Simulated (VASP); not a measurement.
# WSe2 (P6_3/mmc) in VASP: relaxation of cell and atoms with r2SCAN

Aim: the relaxation of cell and atoms of WSe2 with r2SCAN.

All numbers are computed with VASP 6.6.1; they aren't measurements. Logs are shortened: lines on timing, memory, paths and dates and some standing lists are left out, and cuts for length are marked.

### 1 The cell of the first run

Symmetry: P6_3/mmc, No. 194, hexagonal system. Conventional cell: a = 3.290 Å, b = 3.290 Å, c = 12.970 Å, α = 90.00°, β = 90.00°, γ = 120.00°. W (site symmetry -6m2) has 6 Se at 2.53 Å and 6 W at 3.29 Å within 3.3 Å. Se (site symmetry 3m) has 3 W at 2.53 Å and 7 Se at 3.29 to 3.35 Å within 3.4 Å.

### 2 Relaxation of cell and atoms, r2SCAN

POSCAR

```
WSe2
1.0
    3.2900000000      0.0000000000      0.0000000000
   -1.6450000000      2.8492235785      0.0000000000
    0.0000000000      0.0000000000     12.9700000000
W Se
2 4
Direct
    0.3333333333      0.6666666667      0.2500000000
    0.6666666667      0.3333333333      0.7500000000
    0.3333333333      0.6666666667      0.6210000000
    0.6666666667      0.3333333333      0.1210000000
    0.3333333333      0.6666666667      0.8790000000
    0.6666666667      0.3333333333      0.3790000000
```

INCAR.step1

```
PREC = Accurate
ENCUT = 600
ISMEAR = 0
SIGMA = 0.02
LREAL = F
LASPH = T
NELM = 60
GGA = PE
ALGO = Normal
EDIFF = 1E-4
LWAVE = T
LCHARG = F
```

INCAR.step2

```
PREC = Accurate
ENCUT = 600
EDIFF = 1E-6
ISMEAR = 0
SIGMA = 0.02
LREAL = F
LASPH = T
NELM = 60
ALGO = Normal
ISIF = 3
LWAVE = F
LCHARG = F
METAGGA = R2SCAN
LMIXTAU = T
IBRION = 2
NSW = 100
EDIFFG = -0.005
ISTART = 1
```

KPOINTS

```
regular mesh
0
Gamma
  9 9 2
```

Potentials or basis: VASP PAW PBE potentials, release 64 (W_sv, Se).

Command:

```console
cat potpaw_PBE.64/W_sv/POTCAR potpaw_PBE.64/Se/POTCAR > POTCAR
cp INCAR.step1 INCAR
mpirun -np 1 vasp_std > vasp.out
cp INCAR.step2 INCAR
mpirun -np 1 vasp_std > vasp.out
```

OUTCAR:

```text
PREC = Accurate
   ENCUT = 600
   EDIFF = 1E-6
   ISMEAR = 0
   LREAL = F
   LASPH = T
   NELM = 60
   ISIF = 3
   METAGGA = R2SCAN
   IBRION = 2
   NSW = 100
   EDIFFG = -0.005
   ISTART = 1

 ion  position               nearest neighbor table
   1  0.333  0.667  0.250-   4 2.53   6 2.53   4 2.53   6 2.53   4 2.53   6 2.53
   2  0.667  0.333  0.750-   3 2.53   5 2.53   3 2.53   5 2.53   3 2.53   5 2.53
   3  0.333  0.667  0.621-   2 2.53   2 2.53   2 2.53
   4  0.667  0.333  0.121-   1 2.53   1 2.53   1 2.53
   5  0.333  0.667  0.879-   2 2.53   2 2.53   2 2.53
   6  0.667  0.333  0.379-   1 2.53   1 2.53   1 2.53

  LATTYP: Found a hexagonal cell.
 ALAT       =     3.2900000000
 C/A-ratio  =     3.9422492401

  Lattice vectors:

 A1 = (   3.2900000000,   0.0000000000,   0.0000000000)
 A2 = (  -1.6450000000,   2.8492235785,   0.0000000000)
 A3 = (   0.0000000000,   0.0000000000,  12.9700000000)

Analysis of symmetry for initial positions (statically):
=====================================================================
 Subroutine PRICEL returns:
 Original cell was already a primitive cell.

 Routine SETGRP: Setting up the symmetry group for a
 hexagonal supercell.

 Subroutine GETGRP returns: Found 24 space group operations
 (whereof 12 operations were pure point group operations)
 out of a pool of 24 trial point group operations.

The static configuration has the point symmetry D_3d.
 The point group associated with its full space group is D_6h.

Analysis of symmetry for dynamics (positions and initial velocities):
=====================================================================
 Subroutine PRICEL returns:
 Original cell was already a primitive cell.

 Routine SETGRP: Setting up the symmetry group for a
 hexagonal supercell.

 Subroutine GETGRP returns: Found 24 space group operations
 (whereof 12 operations were pure point group operations)
 out of a pool of 24 trial point group operations.

The dynamic configuration has the point symmetry D_3d.
 The point group associated with its full space group is D_6h.

 Subroutine INISYM returns: Found 24 space group operations
 (whereof 12 operations are pure point group operations),
 and found     1 'primitive' translations

----------------------------------------------------------------------------------------

                                     Primitive cell

  volume of cell :     121.5801

  direct lattice vectors                    reciprocal lattice vectors
     3.290000000  0.000000000  0.000000000     0.303951368  0.175486404  0.000000000
    -1.645000000  2.849223579  0.000000000     0.000000000  0.350972808  0.000000000
     0.000000000  0.000000000 12.970000000     0.000000000  0.000000000  0.077101002

  length of vectors
     3.290000000  3.290000000 12.970000000     0.350972808  0.350972808  0.077101002

  position of ions in fractional coordinates (direct lattice)
     0.333333333  0.666666667  0.250000000
     0.666666667  0.333333333  0.750000000
     0.333333333  0.666666667  0.621000000
     0.666666667  0.333333333  0.121000000
     0.333333333  0.666666667  0.879000000
     0.666666667  0.333333333  0.379000000

  ion indices of the primitive-cell ions
   primitive index   ion index
                 1           1
                 2           2
                 3           3
                 4           4
                 5           5
                 6           6

----------------------------------------------------------------------------------------

 KPOINTS: regular mesh

Automatic generation of k-mesh.
 Grid dimensions read from file:
 generate k-points for:    9    9    2

 Generating k-lattice:

  Cartesian coordinates                     Fractional coordinates (reciprocal lattice)
     0.033772374  0.019498489  0.000000000     0.111111111 -0.000000000  0.000000000
     0.000000000  0.038996979  0.000000000     0.000000000  0.111111111  0.000000000
     0.000000000  0.000000000  0.038550501     0.000000000  0.000000000  0.500000000

  Length of vectors
     0.038996979  0.038996979  0.038550501

  Shift w.r.t. Gamma in fractional coordinates (k-lattice)
     0.000000000  0.000000000  0.000000000

 Subroutine IBZKPT returns following result:
 ===========================================

 Found     24 irreducible k-points:

 Following reciprocal coordinates:
            Coordinates               Weight
  0.000000  0.000000  0.000000      1.000000
  0.111111  0.000000  0.000000      6.000000
  0.222222 -0.000000  0.000000      6.000000
  0.333333  0.000000  0.000000      6.000000
  0.444444 -0.000000  0.000000      6.000000
  0.111111  0.111111  0.000000      6.000000
[... 16 lines left out ...]
  0.333333  0.222222  0.500000     12.000000
  0.333333  0.333333  0.500000      2.000000
   k-points           NKPTS =     24   k-points in BZ     NKDIM =     24   number of bands    NBANDS=     31
   number of dos      NEDOS =    301   number of ions     NIONS =      6
   total plane-waves  NPLWV =  84672
   dimension x,y,z NGX =    28 NGY =   28 NGZ =  108
   dimension x,y,z NGXF=    56 NGYF=   56 NGZF=  216
   ions per type =               2   4
   NGX,Y,Z   is equivalent  to a cutoff of  14.15, 14.15, 13.84 a.u.
   NGXF,Y,Z  is equivalent  to a cutoff of  28.30, 28.30, 27.69 a.u.
 SYSTEM =  unknown system
   PREC   = accura    normal or accurate (medium, high low for compatibility)
   ISTART =      1    job   : 0-new  1-cont  2-samecut
   ICHARG =      0    charge: 1-file 2-atom 10-const
   ISPIN  =      1    spin polarized calculation?
   LNONCOLLINEAR =      F non collinear calculations
   LSORBIT =      F    spin-orbit coupling
   LASPH  =      T    aspherical Exc in radial PAW
   ENCUT  =  600.0 eV  44.10 Ry    6.64 a.u.   6.57  6.57 25.90*2*pi/ulx,y,z
   NELM   =     60;   NELMIN=  2; NELMDL=  0     # of ELM steps
   EDIFF  = 0.1E-05   stopping-criterion for ELM
   LREAL  =      F    real-space projection
   EDIFFG = -.5E-02   stopping-criterion for IOM
   NSW    =    100    number of steps for IOM
   IBRION =      2    ionic relax: 0-MD 1-quasi-New 2-CG
   NFREE  =      1    steps in history (QN), initial steepest desc. (CG)
   ISIF   =      3    stress and relaxation
   ISYM   =      2    0-nonsym 1-usesym 2-fastsym
   POTIM  = 0.5000    time-step for ionic-motion
   TEBEG  =    0.0;   TEEND  =   0.0 temperature during run
   PSTRESS=    0.0 pullay stress
   NELECT =      52.0000    total number of electrons
   NUPDOWN=      -1.0000    fix difference up-down
   EMIN   =  10.00;   EMAX   =-10.00  energy-range for DOS
   EFERMI =   0.00;   METHOD = LEGACY
   ISMEAR =     0;   SIGMA  =   0.02  broadening in eV -4-tet -1-fermi 0-gaus
   EFERMI_NEDOS =   21; number of points for ismear=-14 and -15
   IALGO  =     38    algorithm
   IMIX   =      4    mixing-type and parameters
     AMIX     =   0.40;   BMIX     =  1.00
     AMIX_MAG =   1.60;   BMIX_MAG =  1.00
  volume/ion in A,a.u.               =      20.26       136.74
  Fermi-wavevector in a.u.,A,eV,Ry     =   1.233451  2.330884 20.699914  1.521401
  Thomas-Fermi vector in A             =   2.368180
   LORBIT       =      0    0 simple, 1 ext, 2 COOP (PROOUT), +10 PAW based schemes
   METAGGA = R2SCAN    functional components
   LHFCALC =     F    Hartree Fock is set to
   AEXX    =    0.0000 exact exchange contribution
   IVDW    =     0    specifies the selected vdW correction
   LEPSILON=     F    determine dielectric tensor
   LRPA    =     F    only Hartree local field effects (RPA)
 conjugate gradient relaxation of ions
 non-spin polarized calculation
 Gauss-broadening in eV      SIGMA  =   0.02
  energy-cutoff  :      600.00
  volume of cell :      121.58
 maximum number of plane-waves:      4120
 NGX is ok and might be reduce to    28

--------------------------------------- Ionic step        1  -------------------------------------------

 number of electron      51.9999998 magnetization

 Free energy of the ion-electron system (eV)
  ---------------------------------------------------
  ext. energy  EPLUGINS =         0.00000000
  ---------------------------------------------------
  free energy    TOTEN  =      -163.53482759 eV

  energy without entropy =     -163.53482759  energy(sigma->0) =     -163.53482759

------------------------ aborting loop because EDIFF is reached ----------------------------------------

  FORCE on cell =-STRESS in cart. coord.  units (eV):
  Direction    XX          YY          ZZ          XY          YZ          ZX
  --------------------------------------------------------------------------------------
  -------------------------------------------------------------------------------------
  Total        1.7367976      1.7367976      1.1476239      0.0000000      0.0000000      0.0000000
  in kB       22.8874491     22.8874491     15.1233414      0.0000000      0.0000000      0.0000000
  external PRESSURE =      20.2994132 kB  Pullay stress =       0.0000000 kB
[... 101 lines left out ...]
  FREE ENERGIE OF THE ION-ELECTRON SYSTEM (eV)
  ---------------------------------------------------
  free  energy   TOTEN  =      -163.5495144648 eV

  energy  without entropy=     -163.5495144648  energy(sigma->0) =     -163.54951446

[... ionic steps 4 to 12 ...]

--------------------------------------- Ionic step       13  -------------------------------------------

 number of electron      51.9999998 magnetization

------------------------ aborting loop because EDIFF is reached ----------------------------------------

  FORCE on cell =-STRESS in cart. coord.  units (eV):
  Direction    XX          YY          ZZ          XY          YZ          ZX
  --------------------------------------------------------------------------------------
  -------------------------------------------------------------------------------------
  Total        0.0343031      0.0343031     -0.0419090      0.0000000      0.0000000      0.0000000
  in kB        0.4208209      0.4208209     -0.5141292      0.0000000      0.0000000      0.0000000
  external PRESSURE =       0.1091709 kB  Pullay stress =       0.0000000 kB
[... 65 lines left out ...]
  energy  without entropy=     -163.5940996040  energy(sigma->0) =     -163.59409960

--------------------------------------- Ionic step       15  -------------------------------------------

 number of electron      51.9999998 magnetization

 Free energy of the ion-electron system (eV)
  ---------------------------------------------------
  ext. energy  EPLUGINS =         0.00000000
  ---------------------------------------------------
  free energy    TOTEN  =      -163.59411919 eV

  energy without entropy =     -163.59411919  energy(sigma->0) =     -163.59411919

 E-fermi :   5.3974     XC(G=0): -10.9032

 val. band max:        5.2022218551   @ k =   0.0000   0.0000   0.0000
 cond. band min:       6.6156989318   @ k =   0.3333   0.3333   0.0000
 fundamental gap:      1.4134770767
 Fermi energy:         5.3974150829

 k-point     1 :       0.0000    0.0000    0.0000
  band No.  band energies     occupation
      1     -71.0314      2.00000
      2     -71.0314      2.00000
      3     -34.6071      2.00000
      4     -34.6071      2.00000
      5     -34.5061      2.00000
      6     -34.5061      2.00000
[... 838 lines left out ...]
  FREE ENERGIE OF THE ION-ELECTRON SYSTEM (eV)
  ---------------------------------------------------
  free  energy   TOTEN  =      -163.5941191858 eV

  energy  without entropy=     -163.5941191858  energy(sigma->0) =     -163.59411919

 reached required accuracy - stopping structural energy minimisation
```

Wall time 44 min (1 thread of Intel Xeon 6975P-C (Granite Rapids), shared host); peak memory 0.38 GiB.

Results:

* Free energy: -163.5941 eV
* Relaxed volume: 21.77 Å³/atom
* Relaxed cell: a = 3.318 Å, b = 3.318 Å, c = 13.705 Å, α = 90.00°, β = 90.00°, γ = 120.00°
* Space group after relaxing (to 0.1 Å): P6_3/mmc (No. 194)
* Energy gained by relaxing: 9.9 meV/atom
* Ionic steps: 15
* Pressure after relaxing: 0.0 GPa
* Band gap on the k mesh: 1.41 eV (least direct gap 1.58 eV)

Step by step:
```tsv
step	energy change (eV)	largest force (eV/Å)	pressure (GPa)	volume (Å³)
1	0.0000	0.1137	2.03	121.58
2	0.0015	0.5468	-2.58	126.15
3	-0.0147	0.3290	-0.30	123.78
4	-0.0266	0.0966	0.08	124.72
5	-0.0269	0.0582	0.13	124.87
6	-0.0368	0.0475	0.09	125.67
7	-0.0546	0.0145	0.09	128.04
8	-0.0547	0.0634	0.52	132.74
9	-0.0587	0.0456	0.37	130.79
10	-0.0590	0.0405	0.33	130.29
11	-0.0496	0.2554	-1.69	132.28
12	-0.0593	0.0058	0.01	130.59
13	-0.0593	0.0069	0.01	130.60
14	-0.0593	0.0044	-0.02	130.69
15	-0.0593	0.0019	0.00	130.64
```

Final structure:
```
CELL_PARAMETERS angstrom
3.31761 0.00000 0.00000
-1.65881 2.87314 0.00000
0.00000 0.00000 13.70532
ATOMIC_POSITIONS crystal
W 0.33333 0.66667 0.25000
W 0.66667 0.33333 0.75000
Se 0.33333 0.66667 0.62864
Se 0.66667 0.33333 0.12864
Se 0.33333 0.66667 0.87136
Se 0.66667 0.33333 0.37136
```

Caveat: the PAW data sets were made with another functional, which shifts forces and pressure a little; spin-orbit coupling is left out, which moves the levels of the heavy elements. A k mesh can miss the band edges.
